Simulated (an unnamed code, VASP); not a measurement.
Zr3SiO8 in VASP and in the unnamed code

```
Zr Si O
1.0
     6.11271    0.00000    0.00000
     0.00000    6.11271    0.00000
     0.00000    0.00000    8.73225
Zr Si O
3 1 8
Direct
  0.50000 0.00000 0.27790
  0.00000 0.50000 0.72210
  0.50000 0.50000 0.00000
  0.00000 0.00000 0.50000
  0.00000 0.77664 0.60465
  0.50000 0.24788 0.13817
  0.00000 0.22336 0.60465
  0.50000 0.75212 0.13817
  0.22336 0.00000 0.39535
  0.75212 0.50000 0.86183
  0.77664 0.00000 0.39535
  0.24788 0.50000 0.86183
```

Alike in both runs: functional PBE; k mesh 4 × 4 × 4; occupations gaussian, width 0.02 eV; no spin polarisation.

The unnamed code relaxed the structure, and its values are those at the end. VASP's run is a single point on that final structure, the one shown.

```csv
,VASP,unnamed code
version,VASP 6.6.1,unnamed code
potentials or method,"VASP PAW PBE potentials, release 64 (Zr_sv, Si, O)","scalar-relativistic, plane waves, PAW"
plane-wave cutoff (eV),520,420
valence electrons in the cell,88,88
```

|  | VASP | unnamed code | unnamed code less VASP |
| --- | --- | --- | --- |
| gap on the k mesh at the Fermi level (eV) | 4.53 | 4.53 | +0.003 |
| least direct gap on the mesh (eV) | 4.53 | 4.53 | +0.003 |
| pressure (GPa) | 0.2 | 0.0 | -0.16 |
| rms of the force components (eV/Å) | 0.009 | 0.003 | -0.0061 |

The functional is the same, so the differences come from potentials, cutoffs and numerics.

How long it took:

- unnamed code: 36 s of wall time on 1 thread of an AMD EPYC 9R45 (Zen 5), started by `dft run input.yaml --threads 1 --pin off --max-ram 2560MiB --backend cpu --events-out ev --progress --plain --runs-dir out`.

Each run was timed once on a shared host, so it is rough. The unnamed code's time covers its whole relaxation, of 3 steps. The unnamed code was a development build. These times show the scale of the cost.
